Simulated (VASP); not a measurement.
Wanted: the native input for a VASP 6.6.1 run.

```yaml
Task: single point
Functional: PBEsol
Potentials_or_basis: VASP PAW PBE potentials, release 64 (Be)
Cutoff: 520 eV
k_mesh: 28 × 28 × 28
Occupations: gaussian, width 0.1 eV
Spin: no spin polarisation
Dipole_correction: no
Further_INCAR_settings: ALGO = Fast; EDIFF = 1e-07; NBANDS = 9
```

The structure of Be lies in POSCAR:

```
Be
1.0
    0.0000000000      1.8098547743      4.2779457204
    1.1349803878      0.0000000000      4.2779457204
    1.1349803878      1.8098547743      0.0000000000
Be
2
Direct
    0.8581368263      0.8581368263      0.1418631737
    0.1418631737      0.1418631737      0.8581368263
```

The input as run:

INCAR

```
ALGO = Fast ; EDIFF = 1E-7
ENCUT = 520 ; GGA = PS
ISIF = 2 ; ISMEAR = 0
LASPH = True ; LCHARG = True
LELF = True ; LREAL = False
LVHAR = True ; LWAVE = False
NBANDS = 9 ; NELM = 60
PREC = Accurate ; SIGMA = 0.1
```

KPOINTS

```
k-points
0
Gamma
  28 28 28
```

Potentials or basis: VASP PAW PBE potentials, release 64 (Be).

The run is started by

```sh
$ cat potpaw_PBE.64/Be/POTCAR > POTCAR
$ mpirun -np 1 vasp_std > vasp.out
```

Results of the run:

```
Pressure               : 0.3 GPa
Largest force          : 0.014 eV/Å
Band gap on the k mesh : zero (bands 2 and 3 overlap by 4.41 eV)
```

Caveat: the PAW data sets were made with another functional, which shifts forces and pressure a little.

It took 3.4 min on 1 thread of Intel(R) Xeon(R) 6975P-C (Granite Rapids), with other jobs on the host, peak memory 0.5 GiB.
